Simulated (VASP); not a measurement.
# CdTe in VASP: further runs

Runs on CdTe. Level: PBE+D3(BJ). Tasks: single point.

Everything below comes from runs of VASP 6.6.1. Logs are shortened: lines on timing, memory, paths and dates and some standing lists are left out, and cuts for length are marked.

## (1) The cell of the first run

The cell holds a slab with vacuum, 4 atoms: a = 4.680 Å, b = 4.680 Å, c = 18.560 Å, α = 90.00°, β = 90.00°, γ = 120.00°.

## (2) Single point, PBE+D3(BJ)

Contents of INCAR:

```
SYSTEM = CdTe
  PREC = Accurate
  ENCUT = 400
  EDIFF = 1E-6
  ISMEAR = 0
  SIGMA = 0.05
  LREAL = .False.
  LASPH = .True.
  NELM = 120
  ALGO = Normal
  ISIF = 2
  LWAVE = .False.
  LCHARG = .False.
  LDIPOL = .True.
  IDIPOL = 3
  DIPOL = 0.5 0.5 0.349
  GGA = PE
  IVDW = 12
  NBANDS = 26
  GGA_COMPAT = .False.
  NELMDL = -8
```

Contents of KPOINTS:

```
Automatic mesh
0
Gamma
  6 6 1
  0 0 0
```

Contents of POSCAR:

```
CdTe
1.0
    4.6795477151      0.0000000000      0.0000000000
   -2.3397738575      4.0526071995      0.0000000000
    0.0000000000      0.0000000000     18.5598975705
Cd Te
2 2
Direct
    0.3333333333      0.6666666667      0.2932769871
    0.6666666667      0.3333333333      0.4048184722
    0.6666666667      0.3333333333      0.2424582346
    0.3333333333      0.6666666667      0.4556416431
```

Potentials or basis: VASP PAW PBE potentials, release 64 (Cd, Te).

Command:

```bash
> cat potpaw_PBE.64/Cd/POTCAR potpaw_PBE.64/Te/POTCAR > POTCAR
> mpirun -np 1 vasp_std > vasp.out
```

OUTCAR:

```text
SYSTEM = CdTe
   PREC = Accurate
   ENCUT = 400
   EDIFF = 1E-6
   ISMEAR = 0
   LREAL = .False.
   LASPH = .True.
   NELM = 120
   ISIF = 2
   GGA = PE
   IVDW = 12
   NELMDL = -8
 IVDW          = 12

 ion  position               nearest neighbor table
   1  0.333  0.667  0.293-   3 2.86   3 2.86   3 2.86   4 3.01   2 3.40   2 3.40   2 3.40
   2  0.667  0.333  0.405-   4 2.86   4 2.86   4 2.86   3 3.01   1 3.40   1 3.40   1 3.40
   3  0.667  0.333  0.242-   1 2.86   1 2.86   1 2.86   2 3.01
   4  0.333  0.667  0.456-   2 2.86   2 2.86   2 2.86   1 3.01

  LATTYP: Found a hexagonal cell.
 ALAT       =     4.6795477151
 C/A-ratio  =     3.9661733784

  Lattice vectors:

 A1 = (   4.6795477151,   0.0000000000,   0.0000000000)
 A2 = (  -2.3397738575,   4.0526071995,   0.0000000000)
 A3 = (   0.0000000000,   0.0000000000,  18.5598975705)

Analysis of symmetry for initial positions (statically):
=====================================================================
 Subroutine PRICEL returns:
 Original cell was already a primitive cell.

 Routine SETGRP: Setting up the symmetry group for a
 hexagonal supercell.

 Subroutine GETGRP returns: Found 12 space group operations
 (whereof  6 operations were pure point group operations)
 out of a pool of 24 trial point group operations.

The static configuration has the point symmetry C_3v.
 The point group associated with its full space group is D_3d.

Analysis of symmetry for dynamics (positions and initial velocities):
=====================================================================
 Subroutine PRICEL returns:
 Original cell was already a primitive cell.

 Routine SETGRP: Setting up the symmetry group for a
 hexagonal supercell.

 Subroutine GETGRP returns: Found 12 space group operations
 (whereof  6 operations were pure point group operations)
 out of a pool of 24 trial point group operations.

The dynamic configuration has the point symmetry C_3v.
 The point group associated with its full space group is D_3d.

 Subroutine INISYM returns: Found 12 space group operations
 (whereof  6 operations are pure point group operations),
 and found     1 'primitive' translations

----------------------------------------------------------------------------------------

                                     Primitive cell

  volume of cell :     351.9767

  direct lattice vectors                    reciprocal lattice vectors
     4.679547715  0.000000000  0.000000000     0.213695866  0.123377366  0.000000000
    -2.339773857  4.052607199  0.000000000     0.000000000  0.246754731  0.000000000
     0.000000000  0.000000000 18.559897570     0.000000000  0.000000000  0.053879608

  length of vectors
     4.679547715  4.679547715 18.559897570     0.246754731  0.246754731  0.053879608

  position of ions in fractional coordinates (direct lattice)
     0.333333333  0.666666667  0.293276987
     0.666666667  0.333333333  0.404818472
     0.666666667  0.333333333  0.242458235
     0.333333333  0.666666667  0.455641643

  ion indices of the primitive-cell ions
   primitive index   ion index
                 1           1
                 2           2
                 3           3
                 4           4

----------------------------------------------------------------------------------------

 KPOINTS: Automatic mesh

Automatic generation of k-mesh.
 Grid dimensions read from file:
 generate k-points for:    6    6    1

 Generating k-lattice:

  Cartesian coordinates                     Fractional coordinates (reciprocal lattice)
     0.035615978  0.020562894  0.000000000     0.166666667  0.000000000  0.000000000
     0.000000000  0.041125789  0.000000000     0.000000000  0.166666667  0.000000000
     0.000000000  0.000000000  0.053879608     0.000000000  0.000000000  1.000000000

  Length of vectors
     0.041125789  0.041125789  0.053879608

  Shift w.r.t. Gamma in fractional coordinates (k-lattice)
     0.000000000  0.000000000  0.000000000

 Subroutine IBZKPT returns following result:
 ===========================================

 Found      7 irreducible k-points:

 Following reciprocal coordinates:
            Coordinates               Weight
  0.000000  0.000000  0.000000      1.000000
  0.166667  0.000000  0.000000      6.000000
  0.333333 -0.000000  0.000000      6.000000
  0.500000  0.000000  0.000000      3.000000
  0.166667  0.166667  0.000000      6.000000
  0.333333  0.166667  0.000000     12.000000
  0.333333  0.333333  0.000000      2.000000
   k-points           NKPTS =      7   k-points in BZ     NKDIM =      7   number of bands    NBANDS=     26
   number of dos      NEDOS =    301   number of ions     NIONS =      4
   total plane-waves  NPLWV = 129024
   dimension x,y,z NGX =    32 NGY =   32 NGZ =  126
   dimension x,y,z NGXF=    64 NGYF=   64 NGZF=  252
   ions per type =               2   2
   NGX,Y,Z   is equivalent  to a cutoff of  11.37, 11.37, 11.29 a.u.
   NGXF,Y,Z  is equivalent  to a cutoff of  22.74, 22.74, 22.57 a.u.
 SYSTEM =  CdTe
   PREC   = accura    normal or accurate (medium, high low for compatibility)
   ISTART =      0    job   : 0-new  1-cont  2-samecut
   ICHARG =      2    charge: 1-file 2-atom 10-const
   ISPIN  =      1    spin polarized calculation?
   LNONCOLLINEAR =      F non collinear calculations
   LSORBIT =      F    spin-orbit coupling
   LASPH  =      T    aspherical Exc in radial PAW
   ENCUT  =  400.0 eV  29.40 Ry    5.42 a.u.   7.63  7.63 30.27*2*pi/ulx,y,z
   NELM   =    120;   NELMIN=  2; NELMDL= -8     # of ELM steps
   EDIFF  = 0.1E-05   stopping-criterion for ELM
   LREAL  =      F    real-space projection
   EDIFFG = 0.1E-04   stopping-criterion for IOM
   NSW    =      0    number of steps for IOM
   IBRION =     -1    ionic relax: 0-MD 1-quasi-New 2-CG
   NFREE  =      0    steps in history (QN), initial steepest desc. (CG)
   ISIF   =      2    stress and relaxation
   ISYM   =      2    0-nonsym 1-usesym 2-fastsym
   POTIM  = 0.5000    time-step for ionic-motion
   TEBEG  =    0.0;   TEEND  =   0.0 temperature during run
   PSTRESS=    0.0 pullay stress
   NELECT =      36.0000    total number of electrons
   NUPDOWN=      -1.0000    fix difference up-down
   EMIN   =  10.00;   EMAX   =-10.00  energy-range for DOS
   EFERMI =   0.00;   METHOD = LEGACY
   ISMEAR =     0;   SIGMA  =   0.05  broadening in eV -4-tet -1-fermi 0-gaus
   EFERMI_NEDOS =   21; number of points for ismear=-14 and -15
   IALGO  =     38    algorithm
   IMIX   =      4    mixing-type and parameters
     AMIX     =   0.40;   BMIX     =  1.00
     AMIX_MAG =   1.60;   BMIX_MAG =  1.00
  volume/ion in A,a.u.               =      87.99       593.81
  Fermi-wavevector in a.u.,A,eV,Ry     =   0.765604  1.446782  7.975053  0.586150
  Thomas-Fermi vector in A             =   1.865761
   LORBIT       =      0    0 simple, 1 ext, 2 COOP (PROOUT), +10 PAW based schemes
   GGA     = PE    functional components
   LHFCALC =     F    Hartree Fock is set to
   AEXX    =    0.0000 exact exchange contribution
   IVDW    =    12    specifies the selected vdW correction
   LEPSILON=     F    determine dielectric tensor
   LRPA    =     F    only Hartree local field effects (RPA)
 non-spin polarized calculation
 Gauss-broadening in eV      SIGMA  =   0.05
  energy-cutoff  :      400.00
  volume of cell :      351.98
 maximum number of plane-waves:      6421
 NGX is ok and might be reduce to    32
   NGX = 15   NGY = 15   NGZ = 61

 number of electron      35.9999999 magnetization

 dipolmoment           0.000000      0.000000     -0.000578 electrons x Angstroem

 Free energy of the ion-electron system (eV)
  ---------------------------------------------------
  ext. energy  EPLUGINS =         0.00000000
  ---------------------------------------------------
  free energy    TOTEN  =        -9.23459839 eV

  energy without entropy =       -9.23459839  energy(sigma->0) =       -9.23459839

 E-fermi :  -2.2474     XC(G=0):  -3.8713

 val. band max:       -2.4694051751   @ k =   0.0000   0.0000   0.0000
 cond. band min:      -1.5623444953   @ k =   0.0000   0.0000   0.0000
 fundamental gap:      0.9070606798
 Fermi energy:        -2.2474240998

 k-point     1 :       0.0000    0.0000    0.0000
  band No.  band energies     occupation
      1     -13.2001      2.00000
      2     -12.9639      2.00000
      3     -10.7022      2.00000
      4     -10.7022      2.00000
      5     -10.6442      2.00000
      6     -10.6442      2.00000
[... 18 lines left out ...]
     25       2.4774      0.00000
     26       2.4774      0.00000

 k-point     2 :       0.1667    0.0000    0.0000
  band No.  band energies     occupation
      1     -13.1225      2.00000
      2     -12.9215      2.00000
      3     -10.6743      2.00000
      4     -10.6525      2.00000
      5     -10.6226      2.00000
      6     -10.6135      2.00000
[... 18 lines left out ...]
     25       2.8957      0.00000
     26       3.0649      0.00000

 k-point     3 :       0.3333   -0.0000    0.0000
  band No.  band energies     occupation
      1     -12.9626      2.00000
      2     -12.8441      2.00000
      3     -10.6081      2.00000
      4     -10.5873      2.00000
      5     -10.5827      2.00000
      6     -10.5105      2.00000
[... 18 lines left out ...]
     25       3.5799      0.00000
     26       4.1349      0.00000

 k-point     4 :       0.5000    0.0000    0.0000
  band No.  band energies     occupation
      1     -12.8750      2.00000
      2     -12.8158      2.00000
      3     -10.5900      2.00000
      4     -10.5407      2.00000
      5     -10.5344      2.00000
      6     -10.5050      2.00000
[... 18 lines left out ...]
     25       4.1182      0.00000
     26       4.5684      0.00000

 k-point     5 :       0.1667    0.1667    0.0000
  band No.  band energies     occupation
      1     -13.0039      2.00000
      2     -12.8619      2.00000
      3     -10.6167      2.00000
      4     -10.6097      2.00000
      5     -10.5868      2.00000
      6     -10.5548      2.00000
[... 18 lines left out ...]
     25       3.3451      0.00000
     26       3.4326      0.00000

 k-point     6 :       0.3333    0.1667    0.0000
  band No.  band energies     occupation
      1     -12.8775      2.00000
      2     -12.8143      2.00000
      3     -10.5966      2.00000
      4     -10.5469      2.00000
      5     -10.5368      2.00000
      6     -10.5171      2.00000
[... 18 lines left out ...]
     25       4.0597      0.00000
     26       4.4363      0.00000

 k-point     7 :       0.3333    0.3333    0.0000
  band No.  band energies     occupation
      1     -12.8190      2.00000
      2     -12.8171      2.00000
      3     -10.6027      2.00000
      4     -10.5528      2.00000
      5     -10.4808      2.00000
      6     -10.4802      2.00000
[... 18 lines left out ...]
     25       4.3775      0.00000
     26       4.6411      0.00000

------------------------ aborting loop because EDIFF is reached ----------------------------------------

 vacuum level on the upper side and lower side of the slab       (xc-potential included)        -0.091        -0.082

 Edisp (eV)   -1.01016

 E8    (eV) :    -0.4748

  FORCE on cell =-STRESS in cart. coord.  units (eV):
  Direction    XX          YY          ZZ          XY          YZ          ZX
  --------------------------------------------------------------------------------------
  -------------------------------------------------------------------------------------
  Total      -1.11418    -1.11418    -0.17232    -0.00000    -0.00000     0.00000
  in kB      -5.07168    -5.07168    -0.78440    -0.00000    -0.00000     0.00000
  external pressure =       -3.64 kB  Pullay stress =        0.00 kB

 VOLUME and BASIS-vectors are now :
 -----------------------------------------------------------------------------
  energy-cutoff  :      400.00
  volume of cell :      351.98
      direct lattice vectors                 reciprocal lattice vectors
     4.679547715  0.000000000  0.000000000     0.213695866  0.123377366  0.000000000
    -2.339773857  4.052607199  0.000000000     0.000000000  0.246754731  0.000000000
     0.000000000  0.000000000 18.559897570     0.000000000  0.000000000  0.053879608

 POSITION                                       TOTAL-FORCE (eV/Angst)
 -----------------------------------------------------------------------------------
     -0.00000      2.70174      5.44319         0.000000      0.000000     -0.003035
      2.33977      1.35087      7.51339        -0.000000      0.000000      0.003035
      2.33977      1.35087      4.50000         0.000000      0.000000     -0.024979
     -0.00000      2.70174      8.45666         0.000000      0.000000      0.024979
 -----------------------------------------------------------------------------------
    total drift:                               -0.000000     -0.000000     -0.049475

  FREE ENERGIE OF THE ION-ELECTRON SYSTEM (eV)
  ---------------------------------------------------
  free  energy   TOTEN  =       -10.2447586773 eV

  energy  without entropy=      -10.2447586773  energy(sigma->0) =      -10.24475868

 vacuum level on the upper side and lower side of the slab         2.852         2.862
```

Run time: 82 s. Hardware: 1 thread of Intel Xeon 8481C, shared host; peak memory 0.36 GiB.

Results:

| Property | Result |
| --- | --- |
| Free energy | -10.2448 eV |
| Largest force | 0.025 eV/Å |
| Band gap on the k mesh | 0.91 eV |
| Dispersion energy per atom | -0.253 eV |

Forces in eV/Å, atoms in the order of the input:
```
Cd   0.000  0.000 -0.003
Cd   0.000  0.000  0.003
Te   0.000  0.000 -0.025
Te   0.000  0.000  0.025
```

Caveat: spin-orbit coupling is left out, which moves the levels of the heavy elements.

[end of part 1 of 2]
